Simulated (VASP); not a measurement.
# SrVO3 (Pm-3m) in VASP: notebook

SrVO3 is run at these levels: PBE; tasks: single point.

Program: VASP 6.6.1. These are calculated values, not measurements. Logs are shortened: lines on timing, memory, paths and dates and some standing lists are left out, and cuts for length are marked.

### 1 The cell of the first run

The structure is cubic, space group Pm-3m (No. 221). The conventional cell has a = 3.523 Å, b = 3.523 Å, c = 3.523 Å, α = 90.00°, β = 90.00°, γ = 90.00°. Sr (site symmetry m-3m) has 12 O at 2.49 Å and 8 V at 3.05 Å within 3.3 Å. V (site symmetry m-3m) has 6 O at 1.76 Å within 2.3 Å. O (site symmetry 4/mmm) has 2 V at 1.76 Å within 2.3 Å.

### 2 Single point, PBE, collinear spin

Contents of INCAR:

```
SYSTEM = SrVO3
ALGO = Normal
EDIFF = 1E-6
ENCUT = 520
GGA = PE
ISIF = 2
ISMEAR = 0
ISPIN = 2
LASPH = .True.
LCHARG = .False.
LMAXMIX = 4
LORBIT = 11
LREAL = .False.
LWAVE = .False.
MAGMOM = 0 0.15 0 0 0
NBANDS = 32
NELM = 150
PREC = Accurate
SIGMA = 0.1
```

Contents of KPOINTS:

```
k-points
0
Gamma
  10 10 10
  0 0 0
```

Contents of POSCAR:

```
SrVO3
1.0
    3.5227851923      0.0000000000      0.0000000000
    0.0000000000      3.5227851923      0.0000000000
    0.0000000000      0.0000000000      3.5227851923
Sr V O
1 1 3
Direct
    0.5000000000      0.5000000000      0.5000000000
    0.0000000000      0.0000000000      0.0000000000
    0.5000000000      0.0000000000      0.0000000000
    0.0000000000      0.5000000000      0.0000000000
    0.0000000000      0.0000000000      0.5000000000
```

Potentials or basis: VASP PAW PBE potentials, release 64 (Sr_sv, V_sv, O).

Started as:

```
cat potpaw_PBE.64/Sr_sv/POTCAR potpaw_PBE.64/V_sv/POTCAR potpaw_PBE.64/O/POTCAR > POTCAR
mpirun -np 1 vasp_std > vasp.out
```

OUTCAR:

```text
SYSTEM = SrVO3
   EDIFF = 1E-6
   ENCUT = 520
   GGA = PE
   ISIF = 2
   ISMEAR = 0
   ISPIN = 2
   LASPH = .True.
   LORBIT = 11
   LREAL = .False.
   NELM = 150
   PREC = Accurate

 ion  position               nearest neighbor table
   1  0.500  0.500  0.500-   3 2.49   4 2.49   5 2.49   3 2.49   4 2.49   3 2.49   5 2.49   3 2.49
                             4 2.49   5 2.49   4 2.49   5 2.49   2 3.05   2 3.05   2 3.05   2 3.05
   2  0.000  0.000  0.000-   3 1.76   4 1.76   5 1.76   5 1.76   4 1.76   3 1.76   1 3.05   1 3.05
                             1 3.05   1 3.05   1 3.05   1 3.05   1 3.05   1 3.05
   3  0.500  0.000  0.000-   2 1.76   2 1.76   1 2.49   1 2.49   1 2.49   1 2.49
   4  0.000  0.500  0.000-   2 1.76   2 1.76   1 2.49   1 2.49   1 2.49   1 2.49
   5  0.000  0.000  0.500-   2 1.76   2 1.76   1 2.49   1 2.49   1 2.49   1 2.49

  LATTYP: Found a simple cubic cell.
 ALAT       =     3.5227851923

  Lattice vectors:

 A1 = (   3.5227851923,   0.0000000000,   0.0000000000)
 A2 = (   0.0000000000,   3.5227851923,   0.0000000000)
 A3 = (   0.0000000000,   0.0000000000,   3.5227851923)

Analysis of symmetry for initial positions (statically):
=====================================================================
 Subroutine PRICEL returns:
 Original cell was already a primitive cell.

 Routine SETGRP: Setting up the symmetry group for a
 simple cubic supercell.

 Subroutine GETGRP returns: Found 48 space group operations
 (whereof 48 operations were pure point group operations)
 out of a pool of 48 trial point group operations.

The static configuration has the point symmetry O_h .

Analysis of symmetry for dynamics (positions and initial velocities):
=====================================================================
 Subroutine PRICEL returns:
 Original cell was already a primitive cell.

 Routine SETGRP: Setting up the symmetry group for a
 simple cubic supercell.

 Subroutine GETGRP returns: Found 48 space group operations
 (whereof 48 operations were pure point group operations)
 out of a pool of 48 trial point group operations.

The dynamic configuration has the point symmetry O_h .

Analysis of structural, dynamic, and magnetic symmetry:
=====================================================================
 Subroutine PRICEL returns:
 Original cell was already a primitive cell.

 Routine SETGRP: Setting up the symmetry group for a
 simple cubic supercell.

 Subroutine GETGRP returns: Found 48 space group operations
 (whereof 48 operations were pure point group operations)
 out of a pool of 48 trial point group operations.

The overall configuration has the point symmetry O_h .

 Subroutine INISYM returns: Found 48 space group operations
 (whereof 48 operations are pure point group operations),
 and found     1 'primitive' translations

----------------------------------------------------------------------------------------

                                     Primitive cell

  volume of cell :      43.7178

  direct lattice vectors                    reciprocal lattice vectors
     3.522785192  0.000000000  0.000000000     0.283866301  0.000000000  0.000000000
     0.000000000  3.522785192  0.000000000     0.000000000  0.283866301  0.000000000
     0.000000000  0.000000000  3.522785192     0.000000000  0.000000000  0.283866301

  length of vectors
     3.522785192  3.522785192  3.522785192     0.283866301  0.283866301  0.283866301

  position of ions in fractional coordinates (direct lattice)
     0.500000000  0.500000000  0.500000000
     0.000000000  0.000000000  0.000000000
     0.500000000  0.000000000  0.000000000
     0.000000000  0.500000000  0.000000000
     0.000000000  0.000000000  0.500000000

  ion indices of the primitive-cell ions
   primitive index   ion index
                 1           1
                 2           2
                 3           3
                 4           4
                 5           5

----------------------------------------------------------------------------------------

 KPOINTS: k-points

Automatic generation of k-mesh.
[... 25 lines left out ...]
  0.200000  0.000000  0.000000      6.000000
  0.300000  0.000000  0.000000      6.000000
  0.400000  0.000000  0.000000      6.000000
  0.500000  0.000000  0.000000      3.000000
[... 16 lines left out ...]
  0.200000  0.100000  0.100000     24.000000
  0.300000  0.100000  0.100000     24.000000
 [... further k-points ...]
   k-points           NKPTS =     56   k-points in BZ     NKDIM =     56   number of bands    NBANDS=     32
   number of dos      NEDOS =    301   number of ions     NIONS =      5
   total plane-waves  NPLWV =  21952
   dimension x,y,z NGX =    28 NGY =   28 NGZ =   28
   dimension x,y,z NGXF=    56 NGYF=   56 NGZF=   56
   ions per type =               1   1   3
   NGX,Y,Z   is equivalent  to a cutoff of  13.21, 13.21, 13.21 a.u.
   NGXF,Y,Z  is equivalent  to a cutoff of  26.43, 26.43, 26.43 a.u.
 SYSTEM =  SrVO3
   PREC   = accura    normal or accurate (medium, high low for compatibility)
   ISTART =      0    job   : 0-new  1-cont  2-samecut
   ICHARG =      2    charge: 1-file 2-atom 10-const
   ISPIN  =      2    spin polarized calculation?
   LNONCOLLINEAR =      F non collinear calculations
   LSORBIT =      F    spin-orbit coupling
   LASPH  =      T    aspherical Exc in radial PAW
   ENCUT  =  520.0 eV  38.22 Ry    6.18 a.u.   6.55  6.55  6.55*2*pi/ulx,y,z
   NELM   =    150;   NELMIN=  2; NELMDL= -5     # of ELM steps
   EDIFF  = 0.1E-05   stopping-criterion for ELM
   LREAL  =      F    real-space projection
   EDIFFG = 0.1E-04   stopping-criterion for IOM
   NSW    =      0    number of steps for IOM
   IBRION =     -1    ionic relax: 0-MD 1-quasi-New 2-CG
   NFREE  =      0    steps in history (QN), initial steepest desc. (CG)
   ISIF   =      2    stress and relaxation
   ISYM   =      2    0-nonsym 1-usesym 2-fastsym
   POTIM  = 0.5000    time-step for ionic-motion
   TEBEG  =    0.0;   TEEND  =   0.0 temperature during run
   PSTRESS=    0.0 pullay stress
   NELECT =      41.0000    total number of electrons
   NUPDOWN=      -1.0000    fix difference up-down
   EMIN   =  10.00;   EMAX   =-10.00  energy-range for DOS
   EFERMI =   0.00;   METHOD = LEGACY
   ISMEAR =     0;   SIGMA  =   0.10  broadening in eV -4-tet -1-fermi 0-gaus
   EFERMI_NEDOS =   21; number of points for ismear=-14 and -15
   IALGO  =     38    algorithm
   IMIX   =      4    mixing-type and parameters
     AMIX     =   0.40;   BMIX     =  1.00
     AMIX_MAG =   1.60;   BMIX_MAG =  1.00
  volume/ion in A,a.u.               =       8.74        59.00
  Fermi-wavevector in a.u.,A,eV,Ry     =   1.602446  3.028183 34.937473  2.567832
  Thomas-Fermi vector in A             =   2.699265
   LORBIT       =     11    0 simple, 1 ext, 2 COOP (PROOUT), +10 PAW based schemes
   GGA     = PE    functional components
   LHFCALC =     F    Hartree Fock is set to
   AEXX    =    0.0000 exact exchange contribution
   IVDW    =     0    specifies the selected vdW correction
   LEPSILON=     F    determine dielectric tensor
   LRPA    =     F    only Hartree local field effects (RPA)
 spin polarized calculation
 Gauss-broadening in eV      SIGMA  =   0.10
  energy-cutoff  :      520.00
  volume of cell :       43.72
 maximum number of plane-waves:      1208
 NGX is ok and might be reduce to    28

 number of electron      41.0000004 magnetization       0.0039492

 Free energy of the ion-electron system (eV)
  ---------------------------------------------------
  ext. energy  EPLUGINS =         0.00000000
  ---------------------------------------------------
  free energy    TOTEN  =       -36.10996282 eV

  energy without entropy =      -36.09974341  energy(sigma->0) =      -36.10485311

 E-fermi :   9.4991     XC(G=0): -13.0571

 val. band max:        9.4742519059   @ k =   0.2000   0.2000   0.0000
 cond. band min:       9.5149440590   @ k =   0.3000   0.2000   0.1000
 fundamental gap:      0.0406921530
 Fermi energy:         9.4990961217

 spin component 1

 k-point     1 :       0.0000    0.0000    0.0000
  band No.  band energies     occupation
      1     -56.2113      1.00000
      2     -30.2567      1.00000
      3     -30.2567      1.00000
      4     -30.2567      1.00000
      5     -25.1468      1.00000
      6     -12.0036      1.00000
[... 829 lines left out ...]
     31      19.2646      0.00000
     32      25.9921      0.00000

 [... further k-points ...]

 spin component 2

 k-point     1 :       0.0000    0.0000    0.0000
  band No.  band energies     occupation
      1     -56.2077      1.00000
      2     -30.2531      1.00000
      3     -30.2531      1.00000
      4     -30.2531      1.00000
      5     -25.1468      1.00000
      6     -12.0033      1.00000
[... 829 lines left out ...]
     31      19.2647      0.00000
     32      25.9927      0.00000

 [... further k-points ...]

------------------------ aborting loop because EDIFF is reached ----------------------------------------

  FORCE on cell =-STRESS in cart. coord.  units (eV):
  Direction    XX          YY          ZZ          XY          YZ          ZX
  --------------------------------------------------------------------------------------
  -------------------------------------------------------------------------------------
  Total       25.2422266     25.2422266     25.2422266      0.0000000      0.0000000      0.0000000
  in kB      925.0809917    925.0809917    925.0809917      0.0000000      0.0000000      0.0000000
  external PRESSURE =     925.0809917 kB  Pullay stress =       0.0000000 kB

 VOLUME and BASIS-vectors are now :
 -----------------------------------------------------------------------------
  energy-cutoff  :      520.00
  volume of cell :       43.72
      direct lattice vectors                 reciprocal lattice vectors
     3.522785192  0.000000000  0.000000000     0.283866301  0.000000000  0.000000000
     0.000000000  3.522785192  0.000000000     0.000000000  0.283866301  0.000000000
     0.000000000  0.000000000  3.522785192     0.000000000  0.000000000  0.283866301

 POSITION                                       TOTAL-FORCE (eV/Angst)
 -----------------------------------------------------------------------------------
      1.76139      1.76139      1.76139         0.000000      0.000000      0.000000
      0.00000      0.00000      0.00000         0.000000      0.000000      0.000000
      1.76139      0.00000      0.00000         0.000000      0.000000      0.000000
      0.00000      1.76139      0.00000         0.000000      0.000000      0.000000
      0.00000      0.00000      1.76139         0.000000      0.000000      0.000000
 -----------------------------------------------------------------------------------
    total drift:                               -0.000000      0.000000     -0.000000

  FREE ENERGIE OF THE ION-ELECTRON SYSTEM (eV)
  ---------------------------------------------------
  free  energy   TOTEN  =       -36.1099628214 eV

  energy  without entropy=      -36.0997434064  energy(sigma->0) =      -36.10485311

 total charge

# of ion       s       p       d       tot
------------------------------------------
    1        2.018   5.879   0.382   8.279
    2        2.407   6.614   3.461  12.483
    3        1.584   3.635   0.000   5.219
    4        1.584   3.635   0.000   5.219
    5        1.584   3.635   0.000   5.219
--------------------------------------------------
tot          9.177  23.398   3.842  36.418

 magnetization (x)

# of ion       s       p       d       tot
------------------------------------------
    1       -0.000  -0.000   0.000   0.000
    2        0.000   0.000   0.003   0.003
    3       -0.000   0.000   0.000   0.000
    4       -0.000   0.000   0.000   0.000
    5       -0.000   0.000   0.000   0.000
--------------------------------------------------
tot          0.000   0.000   0.003   0.003
```

It took 66 s on 1 thread of Intel Xeon 6975P-C (Granite Rapids), shared host; peak memory 0.25 GiB.

What came out:

| Item | Value |
| --- | --- |
| Free energy | -36.1100 eV |
| Pressure | 92.5 GPa |
| Net moment | 0.00 μB per cell |
| Valence electrons inside the program's atomic spheres | Sr 8.28; V 12.48; O 5.22 |

Levels at points of the mesh, in eV from the Fermi level:
Spin up:
| k point | band 17 | band 18 | band 19 | band 20 | band 21 | band 22 | band 23 | band 24 |
| --- | --- | --- | --- | --- | --- | --- | --- | --- |
| (0.00, 0.00, 0.00) | -4.48 | -2.88 | -2.88 | -2.88 | -1.43 | -1.43 | -1.43 | 2.13 |
| (0.50, 0.00, 0.00) | -5.82 | -5.76 | -3.49 | -3.49 | -1.18 | 1.55 | 1.55 | 2.45 |
| (0.50, 0.50, 0.00) | -4.61 | -4.48 | -4.48 | -2.87 | 1.52 | 1.52 | 1.94 | 3.96 |
| (0.50, 0.50, 0.50) | -7.18 | -2.71 | -2.71 | -2.71 | 2.44 | 2.44 | 2.44 | 5.70 |
Spin down:
```csv
k point,band 17,band 18,band 19,band 20,band 21,band 22,band 23,band 24
"(0.00, 0.00, 0.00)",-4.48,-2.88,-2.88,-2.88,-1.42,-1.42,-1.42,2.13
"(0.50, 0.00, 0.00)",-5.82,-5.76,-3.49,-3.49,-1.17,1.55,1.55,2.45
"(0.50, 0.50, 0.00)",-4.61,-4.48,-4.48,-2.87,1.52,1.52,1.95,3.96
"(0.50, 0.50, 0.50)",-7.17,-2.71,-2.71,-2.71,2.45,2.45,2.45,5.70
```

Caveat: the cell stands under pressure; semilocal functionals often make such compounds metallic where correlation or magnetic order opens a gap, which also shifts bond lengths. With open d or f shells a metallic result of PBE can be an artefact of self-interaction; +U or a hybrid may open a gap.

### 3 Single point, PBE, collinear spin, ferromagnetic start

This run uses another cell than the first one, of 9.56 Å³/atom.

Contents of INCAR:

```
PREC     = Accurate       # precision mode
ENCUT    = 520            # plane-wave cutoff, eV
EDIFF    = 1E-6           # SCF threshold, eV
ISMEAR   = 0              # smearing method
SIGMA    = 0.1            # smearing width, eV
LREAL    = False          # projectors in reciprocal space
LASPH    = True           # aspherical terms in the spheres
NELM     = 150            # most SCF steps
ALGO     = Normal         # electronic algorithm
ISIF     = 2              # what is computed and relaxed
LWAVE    = False          # write WAVECAR
LCHARG   = False          # write CHGCAR
ISPIN    = 2              # spin polarisation
MAGMOM   = 0 0.2 0 0 0    # initial moments
LORBIT   = 11             # projections on sites
LMAXMIX  = 4              # l up to which the mixer works
GGA      = PE             # functional
NBANDS   = 32             # bands
```

Contents of KPOINTS:

```
Automatic mesh
0
Gamma
  10 10 10
```

POSCAR, as its differences from that of step 2:

```diff
@@ -2,5 +2,5 @@
 1.0
-    3.5227851923      0.0000000000      0.0000000000
-    0.0000000000      3.5227851923      0.0000000000
-    0.0000000000      0.0000000000      3.5227851923
+    3.6286809277      0.0000000000      0.0000000000
+    0.0000000000      3.6286809277      0.0000000000
+    0.0000000000      0.0000000000      3.6286809277
 Sr V O
```

Potentials or basis: VASP PAW PBE potentials, release 64 (Sr_sv, V_sv, O).

Started as:

```
cat potpaw_PBE.64/Sr_sv/POTCAR potpaw_PBE.64/V_sv/POTCAR potpaw_PBE.64/O/POTCAR > POTCAR
mpirun -np 1 vasp_std > vasp.out
```

It took 1.8 min on 1 thread of Intel Xeon 6975P-C (Granite Rapids), shared host; peak memory 0.27 GiB.

The run converged. Its results:

| Quantity | Value |
| --- | --- |
| Free energy | -37.9116 eV |
| Pressure | 51.9 GPa |
| Net moment | 0.20 μB per cell |
| Site moments | Sr +0.00; V +0.18; O +0.00 μB |
| Valence electrons inside the program's atomic spheres | Sr 8.17; V 12.12; O 5.16 |

Levels at points of the mesh, in eV from the Fermi level:
Spin up:
| k point | band 17 | band 18 | band 19 | band 20 | band 21 | band 22 | band 23 | band 24 |
| --- | --- | --- | --- | --- | --- | --- | --- | --- |
| (0.00, 0.00, 0.00) | -4.04 | -2.75 | -2.75 | -2.75 | -1.34 | -1.34 | -1.34 | 1.84 |
| (0.50, 0.00, 0.00) | -5.37 | -5.20 | -3.31 | -3.31 | -1.15 | 1.23 | 1.23 | 1.95 |
| (0.50, 0.50, 0.00) | -4.50 | -4.22 | -4.22 | -2.62 | 1.20 | 1.20 | 1.61 | 3.27 |
| (0.50, 0.50, 0.50) | -6.81 | -2.48 | -2.48 | -2.48 | 1.99 | 1.99 | 1.99 | 5.50 |
Spin down:
```tsv
k point	band 16	band 17	band 18	band 19	band 20	band 21	band 22	band 23	band 24	band 25
(0.00, 0.00, 0.00)	-4.04	-4.04	-2.75	-2.75	-2.75	-1.14	-1.14	-1.14	1.92	1.92
(0.50, 0.00, 0.00)	-5.46	-5.36	-5.19	-3.31	-3.31	-0.94	1.41	1.41	2.04	4.91
(0.50, 0.50, 0.00)	-6.30	-4.49	-4.21	-4.21	-2.61	1.39	1.39	1.80	3.36	6.70
(0.50, 0.50, 0.50)	-6.77	-6.77	-2.48	-2.48	-2.48	2.18	2.18	2.18	5.51	5.51
```

Caveat: the cell stands under pressure; semilocal functionals often make such compounds metallic where correlation or magnetic order opens a gap, which also shifts bond lengths.

[end of part 1 of 2]
